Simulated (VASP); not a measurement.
# CsNdBr4 (F-43m) in VASP: a series of runs

CsNdBr4 is run at these levels: PBE; tasks: single point.

Everything below comes from runs of VASP 6.6.1. Logs are shortened: lines on timing, memory, paths and dates and some standing lists are left out, and cuts for length are marked.

### Step 1. The cell of the first run

The structure is cubic, space group F-43m (No. 216). The conventional cell has a = 9.576 Å, b = 9.576 Å, c = 9.576 Å, α = 90.00°, β = 90.00°, γ = 90.00°. Within 5.2 Å of Cs (site symmetry -43m) lie 12 Br at 3.97 Å and 4 Nd at 4.15 Å. Nd (site symmetry -43m) has 12 Br at 3.97 Å and 4 Cs at 4.15 Å within 5.2 Å. Within 4.4 Å of Br (site symmetry 3m) lie 6 Br at 3.38 to 3.39 Å and 3 Nd at 3.97 Å and 3 Cs at 3.97 Å.

The cell was built from a structure type or drawn by symmetry, and may not be a known phase.

### Step 2. Single point, PBE

INCAR reads:

```
SYSTEM = CsNdBr4
ALGO = Normal
EDIFF = 1E-6
ENCUT = 500
GGA = PE
GGA_COMPAT = .FALSE.
ISIF = 2
ISMEAR = 0
LASPH = .TRUE.
LCHARG = .FALSE.
LMAXMIX = 6
LREAL = .FALSE.
LWAVE = .FALSE.
NBANDS = 33
NELM = 200
PREC = Accurate
SIGMA = 0.1
```

KPOINTS reads:

```
k-points
0
G
  4 4 4
  0 0 0
```

POSCAR reads:

```
CsNdBr4
1.0
    0.0000000000      4.7880318200      4.7880318200
    4.7880318200      0.0000000000      4.7880318200
    4.7880318200      4.7880318200      0.0000000000
Cs Nd Br
1 1 4
Direct
    0.7500000000      0.7500000000      0.7500000000
    0.0000000000      0.0000000000      0.0000000000
    0.8754549900      0.3748483400      0.3748483400
    0.3748483400      0.3748483400      0.3748483400
    0.3748483400      0.8754549900      0.3748483400
    0.3748483400      0.3748483400      0.8754549900
```

Potentials or basis: VASP PAW PBE potentials, release 64 (Cs_sv, Nd_3, Br), 4f in core.

Launch:

```console
$ cat potpaw_PBE.64/Cs_sv/POTCAR potpaw_PBE.64/Nd_3/POTCAR potpaw_PBE.64/Br/POTCAR > POTCAR
$ mpirun -np 1 vasp_std > vasp.out
```

OUTCAR:

```text
SYSTEM = CsNdBr4
   EDIFF = 1E-6
   ENCUT = 500
   GGA = PE
   ISIF = 2
   ISMEAR = 0
   LASPH = .TRUE.
   LREAL = .FALSE.
   NELM = 200
   PREC = Accurate

 ion  position               nearest neighbor table
   1  0.750  0.750  0.750-
   2  0.000  0.000  0.000-
   3  0.875  0.375  0.375-
   4  0.375  0.375  0.375-
   5  0.375  0.875  0.375-
   6  0.375  0.375  0.875-

  LATTYP: Found a face centered cubic cell.
 ALAT       =     9.5760636400

  Lattice vectors:

 A1 = (   0.0000000000,   4.7880318200,   4.7880318200)
 A2 = (   4.7880318200,   0.0000000000,   4.7880318200)
 A3 = (   4.7880318200,   4.7880318200,   0.0000000000)

Analysis of symmetry for initial positions (statically):
=====================================================================
 Subroutine PRICEL returns:
 Original cell was already a primitive cell.

 Routine SETGRP: Setting up the symmetry group for a
 face centered cubic supercell.

 Subroutine GETGRP returns: Found 24 space group operations
 (whereof 24 operations were pure point group operations)
 out of a pool of 48 trial point group operations.

The static configuration has the point symmetry T_d .

Analysis of symmetry for dynamics (positions and initial velocities):
=====================================================================
 Subroutine PRICEL returns:
 Original cell was already a primitive cell.

 Routine SETGRP: Setting up the symmetry group for a
 face centered cubic supercell.

 Subroutine GETGRP returns: Found 24 space group operations
 (whereof 24 operations were pure point group operations)
 out of a pool of 48 trial point group operations.

The dynamic configuration has the point symmetry T_d .

 Subroutine INISYM returns: Found 24 space group operations
 (whereof 24 operations are pure point group operations),
 and found     1 'primitive' translations

----------------------------------------------------------------------------------------

                                     Primitive cell

  volume of cell :     219.5336

  direct lattice vectors                    reciprocal lattice vectors
     0.000000000  4.788031820  4.788031820    -0.104427042  0.104427042  0.104427042
     4.788031820  0.000000000  4.788031820     0.104427042 -0.104427042  0.104427042
[... 76 lines left out ...]
   EDIFF  = 0.1E-05   stopping-criterion for ELM
   LREAL  =      F    real-space projection
   EDIFFG = 0.1E-04   stopping-criterion for IOM
   NSW    =      0    number of steps for IOM
   IBRION =     -1    ionic relax: 0-MD 1-quasi-New 2-CG
   NFREE  =      0    steps in history (QN), initial steepest desc. (CG)
   ISIF   =      2    stress and relaxation
   ISYM   =      2    0-nonsym 1-usesym 2-fastsym
   POTIM  = 0.5000    time-step for ionic-motion
   TEBEG  =    0.0;   TEEND  =   0.0 temperature during run
   PSTRESS=    0.0 pullay stress
   NELECT =      48.0000    total number of electrons
   NUPDOWN=      -1.0000    fix difference up-down
   EMIN   =  10.00;   EMAX   =-10.00  energy-range for DOS
   EFERMI =   0.00;   METHOD = LEGACY
   ISMEAR =     0;   SIGMA  =   0.10  broadening in eV -4-tet -1-fermi 0-gaus
   EFERMI_NEDOS =   21; number of points for ismear=-14 and -15
   IALGO  =     38    algorithm
   IMIX   =      4    mixing-type and parameters
     AMIX     =   0.40;   BMIX     =  1.00
     AMIX_MAG =   1.60;   BMIX_MAG =  1.00
  volume/ion in A,a.u.               =      36.59       246.91
  Fermi-wavevector in a.u.,A,eV,Ry     =   0.986253  1.863747 13.234311  0.972694
  Thomas-Fermi vector in A             =   2.117620
   LORBIT       =      0    0 simple, 1 ext, 2 COOP (PROOUT), +10 PAW based schemes
   GGA     = PE    functional components
   LHFCALC =     F    Hartree Fock is set to
   AEXX    =    0.0000 exact exchange contribution
   IVDW    =     0    specifies the selected vdW correction
   LEPSILON=     F    determine dielectric tensor
   LRPA    =     F    only Hartree local field effects (RPA)
 non-spin polarized calculation
 Gauss-broadening in eV      SIGMA  =   0.10
  energy-cutoff  :      500.00
  volume of cell :      219.53
 maximum number of plane-waves:      5601
 NGX is ok and might be reduce to    50
   NGX = 25   NGY = 25   NGZ = 25

 number of electron      48.0000001 magnetization

 Free energy of the ion-electron system (eV)
  ---------------------------------------------------
  ext. energy  EPLUGINS =         0.00000000
  ---------------------------------------------------
  free energy    TOTEN  =       -15.03455253 eV

  energy without entropy =      -14.99876681  energy(sigma->0) =      -15.01665967

 E-fermi :   1.9948     XC(G=0):  -8.3069

 val. band max:        1.9762390229   @ k =   0.5000   0.0000   0.0000
 cond. band min:       2.0464046952   @ k =   0.0000   0.0000   0.0000
 fundamental gap:      0.0701656723
 Fermi energy:         1.9947554551

 k-point     1 :       0.0000    0.0000    0.0000
  band No.  band energies     occupation
      1     -39.2538      2.00000
      2     -20.3461      2.00000
      3     -20.1624      2.00000
      4     -20.1624      2.00000
      5     -20.1624      2.00000
      6     -12.6729      2.00000
[... 277 lines left out ...]
     32       6.4099      0.00000
     33       6.6987      0.00000

------------------------ aborting loop because EDIFF is reached ----------------------------------------

  FORCE on cell =-STRESS in cart. coord.  units (eV):
  Direction    XX          YY          ZZ          XY          YZ          ZX
  --------------------------------------------------------------------------------------
  -------------------------------------------------------------------------------------
  Total       -2.5081115     -2.5081115     -2.5081115     -0.0000000     -0.0000000      0.0000000
  in kB      -18.3044353    -18.3044353    -18.3044353     -0.0000000     -0.0000000      0.0000000
  external PRESSURE =     -18.3044353 kB  Pullay stress =       0.0000000 kB

 VOLUME and BASIS-vectors are now :
 -----------------------------------------------------------------------------
  energy-cutoff  :      500.00
  volume of cell :      219.53
      direct lattice vectors                 reciprocal lattice vectors
     0.000000000  4.788031820  4.788031820    -0.104427042  0.104427042  0.104427042
     4.788031820  0.000000000  4.788031820     0.104427042 -0.104427042  0.104427042
     4.788031820  4.788031820  0.000000000     0.104427042  0.104427042 -0.104427042

 POSITION                                       TOTAL-FORCE (eV/Angst)
 -----------------------------------------------------------------------------------
      7.18205      7.18205      7.18205         0.000000      0.000000      0.000000
      0.00000      0.00000      0.00000         0.000000      0.000000      0.000000
      3.58957      5.98649      5.98649        -0.011684      0.011684      0.011684
      3.58957      3.58957      3.58957        -0.011684     -0.011684     -0.011684
      5.98649      3.58957      5.98649         0.011684     -0.011684      0.011684
      5.98649      5.98649      3.58957         0.011684      0.011684     -0.011684
 -----------------------------------------------------------------------------------
    total drift:                               -0.000063     -0.000063     -0.000063

  FREE ENERGIE OF THE ION-ELECTRON SYSTEM (eV)
  ---------------------------------------------------
  free  energy   TOTEN  =       -15.0345525319 eV

  energy  without entropy=      -14.9987668090  energy(sigma->0) =      -15.01665967
```

stdout:

```text
POSCAR found type information on POSCAR CsNdBr
 POSCAR found :  3 types and       6 ions
 scaLAPACK will be used
 LDA part: xc-table for (Slater+PW92), standard interpolation
 POSCAR, INCAR and KPOINTS ok, starting setup
 FFT: planning ... GRIDC
 FFT: planning ... GRID_SOFT
 FFT: planning ... GRID
 WAVECAR not read
 entering main loop
```

Run time: 86 s. Hardware: 1 thread of Intel Xeon Platinum 8259CL at 2.50GHz (Skylake/Cascade Lake), shared host; peak memory 0.37 GiB.

Results:

| Item | Value |
| --- | --- |
| Free energy | -15.0346 eV |
| Pressure | -1.8 GPa |
| Largest force | 0.020 eV/Å |
| Band gap on the k mesh | zero (bands 24 and 25 overlap by 0.07 eV) |

Forces in eV/Å, atoms in the order of the input:
```
Cs   0.000  0.000  0.000
Nd   0.000  0.000  0.000
Br  -0.012  0.012  0.012
Br  -0.012 -0.012 -0.012
Br   0.012 -0.012  0.012
Br   0.012  0.012 -0.012
```

Levels at points of the mesh, in eV from the Fermi level:
| k point | band 20 | band 21 | band 22 | band 23 | band 24 | band 25 | band 26 | band 27 | band 28 | band 29 |
| --- | --- | --- | --- | --- | --- | --- | --- | --- | --- | --- |
| (0.00, 0.00, 0.00) | -0.95 | -0.95 | -0.20 | 0.05 | 0.05 | 0.05 | 0.31 | 0.31 | 0.31 | 0.81 |
| (0.50, 0.00, 0.00) | -2.19 | -1.80 | -0.93 | -0.15 | -0.15 | -0.02 | 0.50 | 0.50 | 0.57 | 0.57 |
| (0.50, 0.50, 0.00) | -2.19 | -2.03 | -2.03 | -0.23 | -0.23 | 0.15 | 0.24 | 0.24 | 0.28 | 0.79 |

Caveat: spin-orbit coupling is left out, which moves the levels of the heavy elements; the 4f electrons are frozen in the core, so they carry no moment and show no levels; the run has no spin polarisation.

### Step 3. Single point, PBE

This run uses another cell than the first one, of 33.30 Å³/atom.

INCAR reads:

```
SYSTEM = CsNdBr4
PREC     = Accurate       ! precision mode
ENCUT    = 500            ! plane-wave cutoff, eV
EDIFF    = 1E-6           ! SCF threshold, eV
ISMEAR   = 0              ! smearing method
SIGMA    = 0.1            ! smearing width, eV
LREAL    = .False.        ! projectors in reciprocal space
LASPH    = .True.         ! aspherical terms in the spheres
NELM     = 200            ! most SCF steps
ALGO     = Normal         ! electronic algorithm
ISIF     = 2              ! what is computed and relaxed
LWAVE    = .False.        ! write WAVECAR
LCHARG   = .False.        ! write CHGCAR
GGA      = PE             ! functional
NBANDS   = 33             ! bands
GGA_COMPAT= .False.      
LMAXMIX  = 6              ! l up to which the mixer works
```

KPOINTS reads:

```
Automatic mesh
0
Gamma
  8 8 8
  0 0 0
```

POSCAR reads:

```
CsNdBr4
1.0
    0.0000000000      4.6402431869      4.6402431869
    4.6402431869      0.0000000000      4.6402431869
    4.6402431869      4.6402431869      0.0000000000
Cs Nd Br
1 1 4
Direct
    0.7500000000      0.7500000000      0.7500000000
    0.0000000000      0.0000000000      0.0000000000
    0.8754895104      0.3748368299      0.3748368299
    0.3748368299      0.3748368299      0.3748368299
    0.3748368299      0.8754895104      0.3748368299
    0.3748368299      0.3748368299      0.8754895104
```

Potentials or basis: VASP PAW PBE potentials, release 64 (Cs_sv, Nd_3, Br), 4f in core.

Launch:

```console
$ cat potpaw_PBE.64/Cs_sv/POTCAR potpaw_PBE.64/Nd_3/POTCAR potpaw_PBE.64/Br/POTCAR > POTCAR
$ mpirun -np 1 vasp_std > vasp.out
```

Run time: 3 min. Hardware: 1 thread of Intel Xeon Platinum 8259CL at 2.50GHz (Skylake/Cascade Lake), shared host; peak memory 0.43 GiB.

Results (log left out):

| Quantity | Value |
| --- | --- |
| Free energy | -15.1585 eV |
| Pressure | 0.0 GPa |
| Largest force | 0.005 eV/Å |
| Band gap on the k mesh | zero (bands 24 and 25 overlap by 0.13 eV) |

Forces in eV/Å, atoms in the order of the input:
```
Cs   0.000  0.000  0.000
Nd   0.000  0.000  0.000
Br  -0.003  0.003  0.003
Br  -0.003 -0.003 -0.003
Br   0.003 -0.003  0.003
Br   0.003  0.003 -0.003
```

Levels at points of the mesh, in eV from the Fermi level:
| k point | band 21 | band 22 | band 23 | band 24 | band 25 | band 26 | band 27 | band 28 |
| --- | --- | --- | --- | --- | --- | --- | --- | --- |
| (0.00, 0.00, 0.00) | -1.03 | -0.16 | 0.08 | 0.08 | 0.08 | 0.38 | 0.38 | 0.38 |
| (0.50, 0.00, 0.00) | -2.09 | -1.01 | -0.16 | -0.16 | -0.05 | 0.62 | 0.62 | 0.68 |
| (0.50, 0.50, 0.00) | -2.32 | -2.32 | -0.25 | -0.25 | 0.18 | 0.28 | 0.28 | 0.35 |

Caveat: spin-orbit coupling is left out, which moves the levels of the heavy elements; the 4f electrons are frozen in the core, so they carry no moment and show no levels; the run has no spin polarisation. Spin polarisation is off, so any magnetic state and its effect on volume and gap are missing.
